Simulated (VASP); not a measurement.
Here is a VASP 6.6.1 calculation.

The input INCAR:

```
PREC = Accurate
ENCUT = 520
EDIFF = 1E-6
ISMEAR = 0
SIGMA = 0.1
LREAL = False
LASPH = True
NELM = 60
ALGO = Normal
ISIF = 2
LWAVE = False
LCHARG = False
GGA = PE
NBANDS = 22
```

KPOINTS

```
regular mesh
0
Gamma
  6 6 6
```

POSCAR

```
Nb2As
1.0
    0.0000000000      3.1312432500      3.1312432500
    3.1312432500      0.0000000000      3.1312432500
    3.1312432500      3.1312432500      0.0000000000
Nb As
2 1
Direct
    0.2500000000      0.2500000000      0.2500000000
    0.7500000000      0.7500000000      0.7500000000
    0.5000000000      0.5000000000      0.5000000000
```

Potentials or basis: VASP PAW PBE potentials, release 64 (Nb_sv, As).

Run with:

```bash
$ cat potpaw_PBE.64/Nb_sv/POTCAR potpaw_PBE.64/As/POTCAR > POTCAR
$ mpirun -np 1 vasp_std > vasp.out
```

**Question.** Predict the pressure.

**Answer.** -9.2 GPa.

**Question.** What does it give for the band gap on the k mesh?

**Answer.** Zero (an odd number of electrons rules out a gap without spin polarisation).

Caveat: the cell stands under tension.

Timing: the PBE single point behind this (3 atoms in its input) needed 28 s on one MPI rank of Intel Xeon Platinum 8259CL (Skylake/Cascade Lake). The host was shared with other jobs.
